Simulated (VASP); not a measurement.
# Zr4Sb (I4/mmm) in VASP: single point with PBE

Aim: the single point of Zr4Sb with PBE.

Everything below comes from runs of VASP 6.6.1. Logs are shortened: lines on timing, memory, paths and dates and some standing lists are left out, and cuts for length are marked.

## (1) The cell of the first run

The structure is tetragonal, space group I4/mmm (No. 139). The conventional cell has a = 6.918 Å, b = 6.918 Å, c = 4.929 Å, α = 90.00°, β = 90.00°, γ = 90.00°. Zr (site symmetry m2m) has 7 Zr at 2.77 to 3.15 Å and 4 Sb at 3.22 to 3.73 Å within 3.8 Å. Sb (site symmetry 4/mmm) has 16 Zr at 3.22 to 3.73 Å within 4.2 Å.

The cell was generated, and may not be a known phase.

## (2) Single point, PBE

INCAR reads:

```
SYSTEM = Zr4Sb
PREC = Accurate
ENCUT = 500
EDIFF = 1E-6
ISMEAR = 0
SIGMA = 0.2
LREAL = .FALSE.
LASPH = .TRUE.
NELM = 120
ALGO = Normal
ISIF = 2
LWAVE = .FALSE.
LCHARG = .TRUE.
GGA = PE
LELF = .TRUE.
LVHAR = .TRUE.
NBANDS = 34
GGA_COMPAT = .FALSE.
```

KPOINTS reads:

```
regular mesh
0
G
  4 4 4
  0 0 0
```

POSCAR reads:

```
Zr4Sb
1.0
   -3.4590516605      3.4590516605      2.4646823622
    3.4590516605     -3.4590516605      2.4646823622
    3.4590516605      3.4590516605     -2.4646823622
Zr Sb
4 1
Direct
    0.0000000000      0.2994611788      0.2994611788
    0.0000000000      0.7005388212      0.7005388212
    0.2994611788      0.0000000000      0.2994611788
    0.7005388212      0.0000000000      0.7005388212
    0.5000000000      0.5000000000      0.0000000000
```

Potentials or basis: VASP PAW PBE potentials, release 64 (Zr_sv, Sb).

On the command line:

```console
> cat potpaw_PBE.64/Zr_sv/POTCAR potpaw_PBE.64/Sb/POTCAR > POTCAR
> mpirun -np 1 vasp_std > vasp.out
```

OUTCAR:

```text
SYSTEM = Zr4Sb
   PREC = Accurate
   ENCUT = 500
   EDIFF = 1E-6
   ISMEAR = 0
   LREAL = .FALSE.
   LASPH = .TRUE.
   NELM = 120
   ISIF = 2
   GGA = PE

 ion  position               nearest neighbor table
   1  0.000  0.299  0.299-   2 2.77   3 2.93   4 2.93   3 3.15   4 3.15   4 3.15   3 3.15   5 3.22
                             5 3.22   5 3.73   5 3.73
   2  0.000  0.701  0.701-   1 2.77   3 2.93   4 2.93   3 3.15   4 3.15   4 3.15   3 3.15   5 3.22
                             5 3.22   5 3.73   5 3.73
   3  0.299  0.000  0.299-   4 2.77   1 2.93   2 2.93   2 3.15   1 3.15   2 3.15   1 3.15   5 3.22
                             5 3.22   5 3.73   5 3.73
   4  0.701  0.000  0.701-   3 2.77   2 2.93   1 2.93   2 3.15   1 3.15   2 3.15   1 3.15   5 3.22
                             5 3.22   5 3.73   5 3.73
   5  0.500  0.500  0.000-   3 3.22   1 3.22   2 3.22   4 3.22   3 3.22   1 3.22   2 3.22   4 3.22
                             1 3.73   4 3.73   3 3.73   2 3.73   2 3.73   1 3.73   3 3.73   4 3.73

  LATTYP: Found a body centered tetragonal cell.
 ALAT       =     6.9181033210
 C/A-ratio  =     0.7125312381

  Lattice vectors:

 A1 = (  -3.4590516605,   3.4590516605,   2.4646823622)
 A2 = (   3.4590516605,  -3.4590516605,   2.4646823622)
 A3 = (   3.4590516605,   3.4590516605,  -2.4646823622)

Analysis of symmetry for initial positions (statically):
=====================================================================
 Subroutine PRICEL returns:
 Original cell was already a primitive cell.

 Routine SETGRP: Setting up the symmetry group for a
 body centered tetragonal supercell.

 Subroutine GETGRP returns: Found 16 space group operations
 (whereof 16 operations were pure point group operations)
 out of a pool of 16 trial point group operations.

The static configuration has the point symmetry D_4h.

Analysis of symmetry for dynamics (positions and initial velocities):
=====================================================================
 Subroutine PRICEL returns:
 Original cell was already a primitive cell.

 Routine SETGRP: Setting up the symmetry group for a
 body centered tetragonal supercell.

 Subroutine GETGRP returns: Found 16 space group operations
 (whereof 16 operations were pure point group operations)
 out of a pool of 16 trial point group operations.

The dynamic configuration has the point symmetry D_4h.

 Subroutine INISYM returns: Found 16 space group operations
 (whereof 16 operations are pure point group operations),
 and found     1 'primitive' translations

----------------------------------------------------------------------------------------

                                     Primitive cell

  volume of cell :     117.9601

  direct lattice vectors                    reciprocal lattice vectors
    -3.459051661  3.459051661  2.464682362     0.000000000  0.144548289  0.202865898
     3.459051661 -3.459051661  2.464682362     0.144548289  0.000000000  0.202865898
     3.459051661  3.459051661 -2.464682362     0.144548289  0.144548289  0.000000000

  length of vectors
     5.477657887  5.477657887  5.477657887     0.249095926  0.249095926  0.204422151

  position of ions in fractional coordinates (direct lattice)
     0.000000000  0.299461179  0.299461179
     0.000000000  0.700538821  0.700538821
     0.299461179  0.000000000  0.299461179
     0.700538821  0.000000000  0.700538821
     0.500000000  0.500000000  0.000000000

  ion indices of the primitive-cell ions
   primitive index   ion index
                 1           1
                 2           2
                 3           3
                 4           4
                 5           5

----------------------------------------------------------------------------------------

 KPOINTS: regular mesh

Automatic generation of k-mesh.
 Grid dimensions read from file:
 generate k-points for:    4    4    4

 Generating k-lattice:

  Cartesian coordinates                     Fractional coordinates (reciprocal lattice)
     0.000000000  0.036137072  0.050716474     0.250000000  0.000000000 -0.000000000
     0.036137072  0.000000000  0.050716474     0.000000000  0.250000000 -0.000000000
     0.036137072  0.036137072  0.000000000     0.000000000  0.000000000  0.250000000

  Length of vectors
     0.062273982  0.062273982  0.051105538

  Shift w.r.t. Gamma in fractional coordinates (k-lattice)
     0.000000000  0.000000000  0.000000000

 Subroutine IBZKPT returns following result:
 ===========================================

 Found     13 irreducible k-points:

 Following reciprocal coordinates:
            Coordinates               Weight
  0.000000  0.000000  0.000000      1.000000
  0.250000  0.000000  0.000000      8.000000
  0.500000  0.000000  0.000000      4.000000
  0.250000  0.250000  0.000000      8.000000
  0.500000  0.250000  0.000000     16.000000
 -0.250000  0.250000  0.000000      4.000000
  0.500000  0.500000  0.000000      2.000000
  0.250000  0.250000  0.250000      2.000000
 -0.250000  0.250000  0.250000      4.000000
  0.500000  0.500000  0.250000      4.000000
 -0.250000  0.500000  0.250000      8.000000
 -0.250000 -0.250000  0.250000      2.000000
  0.500000  0.500000  0.500000      1.000000
   k-points           NKPTS =     13   k-points in BZ     NKDIM =     13   number of bands    NBANDS=     34
   number of dos      NEDOS =    301   number of ions     NIONS =      5
   total plane-waves  NPLWV =  64000
   dimension x,y,z NGX =    40 NGY =   40 NGZ =   40
   dimension x,y,z NGXF=    80 NGYF=   80 NGZF=   80
   ions per type =               4   1
   NGX,Y,Z   is equivalent  to a cutoff of  12.14, 12.14, 12.14 a.u.
   NGXF,Y,Z  is equivalent  to a cutoff of  24.28, 24.28, 24.28 a.u.
 SYSTEM =  Zr4Sb
   PREC   = accura    normal or accurate (medium, high low for compatibility)
   ISTART =      0    job   : 0-new  1-cont  2-samecut
   ICHARG =      2    charge: 1-file 2-atom 10-const
   ISPIN  =      1    spin polarized calculation?
   LNONCOLLINEAR =      F non collinear calculations
   LSORBIT =      F    spin-orbit coupling
   LASPH  =      T    aspherical Exc in radial PAW
   ENCUT  =  500.0 eV  36.75 Ry    6.06 a.u.   9.99  9.99  9.99*2*pi/ulx,y,z
   NELM   =    120;   NELMIN=  2; NELMDL= -5     # of ELM steps
   EDIFF  = 0.1E-05   stopping-criterion for ELM
   LREAL  =      F    real-space projection
   EDIFFG = 0.1E-04   stopping-criterion for IOM
   NSW    =      0    number of steps for IOM
   IBRION =     -1    ionic relax: 0-MD 1-quasi-New 2-CG
   NFREE  =      0    steps in history (QN), initial steepest desc. (CG)
   ISIF   =      2    stress and relaxation
   ISYM   =      2    0-nonsym 1-usesym 2-fastsym
   POTIM  = 0.5000    time-step for ionic-motion
   TEBEG  =    0.0;   TEEND  =   0.0 temperature during run
   PSTRESS=    0.0 pullay stress
   NELECT =      53.0000    total number of electrons
   NUPDOWN=      -1.0000    fix difference up-down
   EMIN   =  10.00;   EMAX   =-10.00  energy-range for DOS
   EFERMI =   0.00;   METHOD = LEGACY
   ISMEAR =     0;   SIGMA  =   0.20  broadening in eV -4-tet -1-fermi 0-gaus
   EFERMI_NEDOS =   21; number of points for ismear=-14 and -15
   IALGO  =     38    algorithm
   IMIX   =      4    mixing-type and parameters
     AMIX     =   0.40;   BMIX     =  1.00
     AMIX_MAG =   1.60;   BMIX_MAG =  1.00
  volume/ion in A,a.u.               =      23.59       159.21
  Fermi-wavevector in a.u.,A,eV,Ry     =   1.253877  2.369485 21.391199  1.572209
  Thomas-Fermi vector in A             =   2.387709
   LORBIT       =      0    0 simple, 1 ext, 2 COOP (PROOUT), +10 PAW based schemes
   GGA     = PE    functional components
   LHFCALC =     F    Hartree Fock is set to
   AEXX    =    0.0000 exact exchange contribution
   IVDW    =     0    specifies the selected vdW correction
   LEPSILON=     F    determine dielectric tensor
   LRPA    =     F    only Hartree local field effects (RPA)
 non-spin polarized calculation
 Gauss-broadening in eV      SIGMA  =   0.20
  energy-cutoff  :      500.00
  volume of cell :      117.96
 maximum number of plane-waves:      3016
   NGX = 19   NGY = 19   NGZ = 19

 number of electron      53.0000001 magnetization

 Free energy of the ion-electron system (eV)
  ---------------------------------------------------
  ext. energy  EPLUGINS =         0.00000000
  ---------------------------------------------------
  free energy    TOTEN  =       -37.65171459 eV

  energy without entropy =      -37.57087663  energy(sigma->0) =      -37.61129561

 E-fermi :   9.2030     XC(G=0): -10.9246

 val. band max:        9.1066700117   @ k =   0.2500   0.2500   0.0000
 cond. band min:       9.2271816435   @ k =  -0.2500   0.2500   0.2500
 fundamental gap:      0.1205116318
 Fermi energy:         9.2030293838

 k-point     1 :       0.0000    0.0000    0.0000
  band No.  band energies     occupation
      1     -39.7177      2.00000
      2     -39.4815      2.00000
      3     -39.4815      2.00000
      4     -39.4724      2.00000
      5     -18.4804      2.00000
      6     -18.0920      2.00000
[... 26 lines left out ...]
     33      11.5933      0.00000
     34      11.5991      0.00000

 k-point     2 :       0.2500    0.0000    0.0000
  band No.  band energies     occupation
      1     -39.6873      2.00000
      2     -39.5282      2.00000
      3     -39.4819      2.00000
      4     -39.4565      2.00000
      5     -18.4125      2.00000
      6     -18.0667      2.00000
[... 26 lines left out ...]
     33      11.2280      0.00000
     34      11.3642      0.00000

 k-point     3 :       0.5000    0.0000    0.0000
  band No.  band energies     occupation
      1     -39.6259      2.00000
      2     -39.5944      2.00000
      3     -39.4824      2.00000
      4     -39.4522      2.00000
      5     -18.2423      2.00000
      6     -18.2365      2.00000
[... 26 lines left out ...]
     33      10.7835      0.00000
     34      11.6823      0.00000
[... 297 lines left out ...]
 k-point    12 :      -0.2500   -0.2500    0.2500
  band No.  band energies     occupation
      1     -39.6606      2.00000
      2     -39.5294      2.00000
      3     -39.4824      2.00000
      4     -39.4824      2.00000
      5     -18.4241      2.00000
      6     -17.9594      2.00000
[... 26 lines left out ...]
     33      11.1794      0.00000
     34      11.6279      0.00000

 k-point    13 :       0.5000    0.5000    0.5000
  band No.  band energies     occupation
      1     -39.6031      2.00000
      2     -39.5859      2.00000
      3     -39.4837      2.00000
      4     -39.4837      2.00000
      5     -18.2395      2.00000
      6     -18.0388      2.00000
[... 26 lines left out ...]
     33      11.1854      0.00000
     34      12.4686      0.00000

------------------------ aborting loop because EDIFF is reached ----------------------------------------

  FORCE on cell =-STRESS in cart. coord.  units (eV):
  Direction    XX          YY          ZZ          XY          YZ          ZX
  --------------------------------------------------------------------------------------
  -------------------------------------------------------------------------------------
  Total        0.3550416      0.3550416     -0.2107312      0.0000000      0.0000000      0.0000000
  in kB        4.8223065      4.8223065     -2.8622294      0.0000000      0.0000000      0.0000000
  external PRESSURE =       2.2607945 kB  Pullay stress =       0.0000000 kB

 VOLUME and BASIS-vectors are now :
 -----------------------------------------------------------------------------
  energy-cutoff  :      500.00
  volume of cell :      117.96
      direct lattice vectors                 reciprocal lattice vectors
    -3.459051661  3.459051661  2.464682362     0.000000000  0.144548289  0.202865898
     3.459051661 -3.459051661  2.464682362     0.144548289  0.000000000  0.202865898
     3.459051661  3.459051661 -2.464682362     0.144548289  0.144548289  0.000000000

 POSITION                                       TOTAL-FORCE (eV/Angst)
 -----------------------------------------------------------------------------------
      2.07170      0.00000      0.00000        -0.036365      0.000000      0.000000
      4.84640      0.00000      0.00000         0.036365      0.000000      0.000000
      0.00000      2.07170      0.00000         0.000000     -0.036365      0.000000
      0.00000      4.84640      0.00000         0.000000      0.036365      0.000000
      0.00000      0.00000      2.46468         0.000000     -0.000000     -0.000000
 -----------------------------------------------------------------------------------
    total drift:                                0.000000      0.000000     -0.000000

  FREE ENERGIE OF THE ION-ELECTRON SYSTEM (eV)
  ---------------------------------------------------
  free  energy   TOTEN  =       -37.6517145864 eV

  energy  without entropy=      -37.5708766264  energy(sigma->0) =      -37.61129561
```

It took 43 s on 1 thread of Intel Xeon (Emerald Rapids), shared host; peak memory 0.25 GiB.

What came out:

```yaml
Free_energy: -37.6517 eV
Pressure: 0.2 GPa
Largest_force: 0.036 eV/Å
Band_gap_on_the_k_mesh: zero (an odd number of electrons rules out a gap without spin polarisation)
```

Forces in eV/Å, atoms in the order of the input:
```
Zr  -0.036  0.000  0.000
Zr   0.036  0.000  0.000
Zr   0.000 -0.036  0.000
Zr   0.000  0.036  0.000
Sb   0.000  0.000  0.000
```

Caveat: the k points lie up to 0.39 Å⁻¹ apart, too coarse for converged energies and pressures of a metal; spin-orbit coupling is left out, which moves the levels of the heavy elements.

The gap in the log of VASP goes by the Fermi energy; the results here count the filled bands.